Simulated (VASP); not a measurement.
A run of VASP 6.6.1 is set up as follows.

File INCAR:

```
PREC = Accurate ; ENCUT = 500
EDIFF = 1E-6 ; ISMEAR = 0
SIGMA = 0.1 ; LREAL = F
LASPH = T ; NELM = 200
ALGO = Normal ; ISIF = 2
LWAVE = F ; LCHARG = F
GGA = PE ; NBANDS = 48
GGA_COMPAT = F ; LMAXMIX = 6
```

Contents of KPOINTS:

```
Automatic mesh
0
Gamma
  12 12 1
```

File POSCAR:

```
Cs3Pr
1.0
    4.4825155707      0.0000000000      0.0000000000
   -2.2412577854      3.8819723571      0.0000000000
    0.0000000000      0.0000000000     33.9936401281
Cs Pr
6 2
Direct
    0.3333333333      0.6666666667      0.1096411226
    0.6666666667      0.3333333333      0.6096411226
    0.3333333333      0.6666666667      0.3903588774
    0.6666666667      0.3333333333      0.8903588774
    0.3333333333      0.6666666667      0.7500000000
    0.6666666667      0.3333333333      0.2500000000
    0.0000000000      0.0000000000      0.0000000000
    0.0000000000      0.0000000000      0.5000000000
```

Potentials or basis: VASP PAW PBE potentials, release 64 (Cs_sv, Pr_3), 4f in core.

Run with:

```bash
$ cat potpaw_PBE.64/Cs_sv/POTCAR potpaw_PBE.64/Pr_3/POTCAR > POTCAR
$ mpirun -np 1 vasp_std > vasp.out
```

(1) Predict the pressure.

(2) Predict the band gap on the k mesh.

Results:

(1) 0.0 GPa.

(2) zero (bands 38 and 39 overlap by 0.90 eV).

Caveat: spin-orbit coupling is left out, which moves the levels of the heavy elements; the 4f electrons are frozen in the core, so they carry no moment and show no levels.

The PBE single point behind this (8 atoms in its input) took 7.9 min of wall time on one MPI rank of AMD EPYC 9R45 (Zen 5). The host was shared with other jobs, which can slow a run.
